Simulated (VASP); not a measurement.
# GaP in VASP: a series of runs, part 2 of 2

VASP 6.6.1. The steps go on from the part before.

## (3) Single point, PBE

This run uses another cell than the first one.

The input, INCAR:

```
SYSTEM = GaP
ALGO     = Normal         ! electronic algorithm
DIPOL    = 0.5 0.5 0.500
EDIFF    = 1E-6           ! SCF threshold, eV
ENCUT    = 400            ! plane-wave cutoff, eV
GGA      = PE             ! functional
GGA_COMPAT= .False.      
IDIPOL   = 3            
ISIF     = 2              ! what is computed and relaxed
ISMEAR   = 0              ! smearing method
LASPH    = .True.         ! aspherical terms in the spheres
LCHARG   = .True.         ! write CHGCAR
LDIPOL   = .True.       
LELF     = .True.         ! ELF
LREAL    = .False.        ! projectors in reciprocal space
LVACPOTAV= .True.       
LVHAR    = .True.       
LWAVE    = .False.        ! write WAVECAR
NBANDS   = 16             ! bands
NELM     = 120            ! most SCF steps
NELMDL   = -8           
PREC     = Accurate       ! precision mode
SIGMA    = 0.02           ! smearing width, eV
```

The input, KPOINTS:

```
k-points
0
Gamma
  9 9 1
  0 0 0
```

The input, POSCAR:

```
GaP
1.0
    3.9030000000      0.0000000000      0.0000000000
   -1.9515000000      3.3800971510      0.0000000000
    0.0000000000      0.0000000000     28.0000000000
Ga P
1 1
Direct
    0.3333333333      0.6666666667      0.5101964286
    0.6666666667      0.3333333333      0.4898035714
```

Potentials or basis: VASP PAW PBE potentials, release 64 (Ga_d, P).

The run is started by

```bash
> cat potpaw_PBE.64/Ga_d/POTCAR potpaw_PBE.64/P/POTCAR > POTCAR
> mpirun -np 1 vasp_std > vasp.out
```

OUTCAR:

```text
SYSTEM = GaP
   EDIFF = 1E-6
   ENCUT = 400
   GGA = PE
   ISIF = 2
   ISMEAR = 0
   LASPH = .True.
   LREAL = .False.
   NELM = 120
   NELMDL = -8
   PREC = Accurate

 ion  position               nearest neighbor table
   1  0.333  0.667  0.510-   2 2.32   2 2.32   2 2.32
   2  0.667  0.333  0.490-   1 2.32   1 2.32   1 2.32

  LATTYP: Found a hexagonal cell.
 ALAT       =     3.9030000000
 C/A-ratio  =     7.1739687420

  Lattice vectors:

 A1 = (   3.9030000000,   0.0000000000,   0.0000000000)
 A2 = (  -1.9515000000,   3.3800971510,   0.0000000000)
 A3 = (   0.0000000000,   0.0000000000,  28.0000000000)

Analysis of symmetry for initial positions (statically):
=====================================================================
 Subroutine PRICEL returns:
 Original cell was already a primitive cell.

 Routine SETGRP: Setting up the symmetry group for a
 hexagonal supercell.

 Subroutine GETGRP returns: Found  6 space group operations
 (whereof  6 operations were pure point group operations)
 out of a pool of 24 trial point group operations.

The static configuration has the point symmetry C_3v.

Analysis of symmetry for dynamics (positions and initial velocities):
=====================================================================
 Subroutine PRICEL returns:
 Original cell was already a primitive cell.

 Routine SETGRP: Setting up the symmetry group for a
 hexagonal supercell.

 Subroutine GETGRP returns: Found  6 space group operations
 (whereof  6 operations were pure point group operations)
 out of a pool of 24 trial point group operations.

The dynamic configuration has the point symmetry C_3v.

 Subroutine INISYM returns: Found  6 space group operations
 (whereof  6 operations are pure point group operations),
 and found     1 'primitive' translations

[... 103 lines left out ...]
  Fermi-wavevector in a.u.,A,eV,Ry     =   0.597958  1.129976  4.864808  0.357553
  Thomas-Fermi vector in A             =   1.648880
   LORBIT       =      0    0 simple, 1 ext, 2 COOP (PROOUT), +10 PAW based schemes
   GGA     = PE    functional components
   LHFCALC =     F    Hartree Fock is set to
   AEXX    =    0.0000 exact exchange contribution
   IVDW    =     0    specifies the selected vdW correction
   LEPSILON=     F    determine dielectric tensor
   LRPA    =     F    only Hartree local field effects (RPA)
 non-spin polarized calculation
 Gauss-broadening in eV      SIGMA  =   0.02
  energy-cutoff  :      400.00
  volume of cell :      369.39
 maximum number of plane-waves:      6751
 NGX is ok and might be reduce to    28
   NGX = 13   NGY = 13   NGZ = 91

 dipolmoment           0.000000      0.000000      0.000002 electrons x Angstroem

 number of electron      17.9999999 magnetization

 dipolmoment           0.000000      0.000000     -0.079037 electrons x Angstroem

 Free energy of the ion-electron system (eV)
  ---------------------------------------------------
  ext. energy  EPLUGINS =         0.00000000
  ---------------------------------------------------
  free energy    TOTEN  =        -8.22709624 eV

  energy without entropy =       -8.22709624  energy(sigma->0) =       -8.22709624

 E-fermi :  -4.1630     XC(G=0):  -1.5854

 val. band max:       -4.3098845210   @ k =   0.3333   0.3333   0.0000
 cond. band min:      -2.3845902241   @ k =   0.0000   0.0000   0.0000
 fundamental gap:      1.9252942969
 Fermi energy:        -4.1629865742

 k-point     1 :       0.0000    0.0000    0.0000
  band No.  band energies     occupation
      1     -18.5876      2.00000
      2     -18.4789      2.00000
      3     -18.4789      2.00000
      4     -18.4083      2.00000
      5     -18.4083      2.00000
      6     -15.0091      2.00000
[... 205 lines left out ...]
      3     -18.4785      2.00000
      4     -18.4176      2.00000
      5     -18.3784      2.00000
      6     -13.0020      2.00000
[... 8 lines left out ...]
     15       4.0292      0.00000
     16       4.3526      0.00000

------------------------ aborting loop because EDIFF is reached ----------------------------------------

  FORCE on cell =-STRESS in cart. coord.  units (eV):
  Direction    XX          YY          ZZ          XY          YZ          ZX
  --------------------------------------------------------------------------------------
  -------------------------------------------------------------------------------------
  Total       -0.6554542     -0.6554542     -0.2870188      0.0000000      0.0000000     -0.0000000
  in kB       -2.8429363     -2.8429363     -1.2449022      0.0000000      0.0000000     -0.0000000
  external PRESSURE =      -2.3102583 kB  Pullay stress =       0.0000000 kB

 VOLUME and BASIS-vectors are now :
 -----------------------------------------------------------------------------
  energy-cutoff  :      400.00
  volume of cell :      369.39
      direct lattice vectors                 reciprocal lattice vectors
     3.903000000  0.000000000  0.000000000     0.256213169  0.147924742  0.000000000
    -1.951500000  3.380097151  0.000000000     0.000000000  0.295849485  0.000000000
     0.000000000  0.000000000 28.000000000     0.000000000  0.000000000  0.035714286

 POSITION                                       TOTAL-FORCE (eV/Angst)
 -----------------------------------------------------------------------------------
     -0.00000      2.25340     14.28550        -0.000000      0.000000     -0.410054
      1.95150      1.12670     13.71450         0.000000      0.000000      0.410054
 -----------------------------------------------------------------------------------
    total drift:                               -0.000004      0.000002      0.000449

  FREE ENERGIE OF THE ION-ELECTRON SYSTEM (eV)
  ---------------------------------------------------
  free  energy   TOTEN  =        -8.2270962424 eV

  energy  without entropy=       -8.2270962424  energy(sigma->0) =       -8.22709624

 vacuum level on the upper side and lower side of the slab         0.498         1.583
```

stdout:

```text
POSCAR found type information on POSCAR GaP
 POSCAR found :  2 types and       2 ions
 scaLAPACK will be used
 LDA part: xc-table for (Slater+PW92), standard interpolation
 POSCAR, INCAR and KPOINTS ok, starting setup
 FFT: planning ... GRIDC
 FFT: planning ... GRID_SOFT
 FFT: planning ... GRID
 WAVECAR not read
 entering main loop
 -----------------------------------------------------------------------------
|                                                                             |
|           W    W    AA    RRRRR   N    N  II  N    N   GGGG   !!!           |
|           W    W   A  A   R    R  NN   N  II  NN   N  G    G  !!!           |
|           W    W  A    A  R    R  N N  N  II  N N  N  G       !!!           |
|           W WW W  AAAAAA  RRRRR   N  N N  II  N  N N  G  GGG   !            |
|           WW  WW  A    A  R   R   N   NN  II  N   NN  G    G                |
|           W    W  A    A  R    R  N    N  II  N    N   GGGG   !!!           |
|                                                                             |
|     Did not find any points to average over, which means that no vacuum     |
|     field-free region was found. Please increase the size of  your cell     |
|     in the dimension of the dipole correction to obtain accurate            |
|     workfunction values.                                                    |
|                                                                             |
 -----------------------------------------------------------------------------
```

Run time: 2.1 min. Hardware: 1 thread of Intel Xeon 8481C, shared host; peak memory 0.39 GiB.

What came out:

```yaml
Free_energy: -8.2271 eV
Largest_force: 0.410 eV/Å
Band_gap_on_the_k_mesh: 1.93 eV (least direct gap 2.00 eV)
```

Forces on the atoms (eV/Å):
```
Ga   0.000  0.000 -0.410
P    0.000  0.000  0.410
```

## (4) Single point, PBE

The input, INCAR:

```
SYSTEM = GaP
PREC = Accurate
ENCUT = 400
EDIFF = 1E-6
ISMEAR = 0
SIGMA = 0.02
LREAL = .FALSE.
LASPH = .TRUE.
NELM = 120
ALGO = Normal
ISIF = 2
LWAVE = .FALSE.
LCHARG = .FALSE.
LDIPOL = .TRUE.
IDIPOL = 3
DIPOL = 0.5 0.5 0.500
GGA = PE
NBANDS = 16
GGA_COMPAT = .FALSE.
NELMDL = -8
```

The input, KPOINTS:

```
Automatic mesh
0
G
  9 9 1
  0 0 0
```

The input, POSCAR:

```
GaP
1.0
    3.7020000000      0.0000000000      0.0000000000
   -1.8510000000      3.2060260448      0.0000000000
    0.0000000000      0.0000000000     28.0000000000
Ga P
1 1
Direct
    0.3333333333      0.6666666667      0.5076607143
    0.6666666667      0.3333333333      0.4923392857
```

Potentials or basis: VASP PAW PBE potentials, release 64 (Ga_d, P).

The run is started by

```bash
> cat potpaw_PBE.64/Ga_d/POTCAR potpaw_PBE.64/P/POTCAR > POTCAR
> mpirun -np 1 vasp_std > vasp.out
```

OUTCAR:

```text
SYSTEM = GaP
   PREC = Accurate
   ENCUT = 400
   EDIFF = 1E-6
   ISMEAR = 0
   LREAL = .FALSE.
   LASPH = .TRUE.
   NELM = 120
   ISIF = 2
   GGA = PE
   NELMDL = -8

 ion  position               nearest neighbor table
   1  0.333  0.667  0.508-   2 2.18   2 2.18   2 2.18
   2  0.667  0.333  0.492-   1 2.18   1 2.18   1 2.18

  LATTYP: Found a hexagonal cell.
 ALAT       =     3.7020000000
 C/A-ratio  =     7.5634792004

  Lattice vectors:

[... 406 lines left out ...]
 vacuum level on the upper side and lower side of the slab       (xc-potential included)        -0.455         0.442

  FORCE on cell =-STRESS in cart. coord.  units (eV):
  Direction    XX          YY          ZZ          XY          YZ          ZX
  --------------------------------------------------------------------------------------
  -------------------------------------------------------------------------------------
  Total        4.4375155      4.4375155      0.0941325     -0.0000000      0.0000000     -0.0000000
  in kB       21.3938515     21.3938515      0.4538251     -0.0000000      0.0000000     -0.0000000
  external PRESSURE =      14.4138427 kB  Pullay stress =       0.0000000 kB

 VOLUME and BASIS-vectors are now :
 -----------------------------------------------------------------------------
  energy-cutoff  :      400.00
  volume of cell :      332.32
      direct lattice vectors                 reciprocal lattice vectors
     3.702000000  0.000000000  0.000000000     0.270124257  0.155956313  0.000000000
    -1.851000000  3.206026045  0.000000000     0.000000000  0.311912625  0.000000000
     0.000000000  0.000000000 28.000000000     0.000000000  0.000000000  0.035714286

 POSITION                                       TOTAL-FORCE (eV/Angst)
 -----------------------------------------------------------------------------------
     -0.00000      2.13735     14.21450         0.000000      0.000000      0.346591
      1.85100      1.06868     13.78550        -0.000000     -0.000000     -0.346591
 -----------------------------------------------------------------------------------
    total drift:                                0.000002     -0.000002      0.000525

  FREE ENERGIE OF THE ION-ELECTRON SYSTEM (eV)
  ---------------------------------------------------
  free  energy   TOTEN  =        -8.0490042726 eV

  energy  without entropy=       -8.0490042726  energy(sigma->0) =       -8.04900427

 vacuum level on the upper side and lower side of the slab         0.672         1.589
```

OSZICAR:

```text
N       E                     dE             d eps       ncg     rms          rms(c)
DAV:   1     0.718509079866E+02    0.71851E+02   -0.64947E+03   480   0.670E+02
DAV:   2    -0.163644878745E+01   -0.73487E+02   -0.69309E+02   456   0.161E+02
DAV:   3    -0.840017040330E+01   -0.67637E+01   -0.67307E+01   520   0.508E+01
[... 18 lines left out ...]
DAV:  22    -0.804897956198E+01   -0.35971E-04   -0.22672E-06   376   0.749E-03    0.138E-03
DAV:  23    -0.804899451506E+01   -0.14953E-04   -0.72732E-07   400   0.296E-03    0.179E-03
DAV:  24    -0.804900025979E+01   -0.57447E-05   -0.10610E-07   392   0.158E-03    0.132E-03
DAV:  25    -0.804900339771E+01   -0.31379E-05   -0.74349E-08   392   0.142E-03    0.726E-04
DAV:  26    -0.804900427259E+01   -0.87488E-06   -0.12902E-08   392   0.946E-04
   1 F= -.80490043E+01 E0= -.80490043E+01  d E =-.369810E-28
```

Run time: 1.9 min. Hardware: 1 thread of Intel Xeon (Emerald Rapids), shared host; peak memory 0.33 GiB.

Results:

* Free energy: -8.0490 eV
* Largest force: 0.347 eV/Å
* Band gap on the k mesh: 2.24 eV

Forces on the atoms (eV/Å):
```
Ga   0.000  0.000  0.347
P    0.000  0.000 -0.347
```

## (5) Summary

```tsv
cell	gap on the mesh (eV)	largest force (eV/Å)
a = 3.702, b = 3.702, c = 28.000 Å, angles 90.0, 90.0, 120.0°, 2 atoms, atomic positions A	0.80	1.19
a = 3.903, b = 3.903, c = 28.000 Å, angles 90.0, 90.0, 120.0°, 2 atoms, atomic positions B	1.93	0.41
a = 3.702, b = 3.702, c = 28.000 Å, angles 90.0, 90.0, 120.0°, 2 atoms, atomic positions C	2.24	0.35
```

Alike in all rows: task single point; level PBE; potentials or basis VASP PAW PBE potentials, release 64 (Ga_d, P); no spin polarisation; k mesh 9 × 9 × 1; cutoff (eV) 400; smearing gaussian 0.02 eV.

Caveats: semilocal functionals underestimate gaps, and a narrow one can read as zero (at least some runs).

Absolute energies hang on the potentials; compare differences alone.
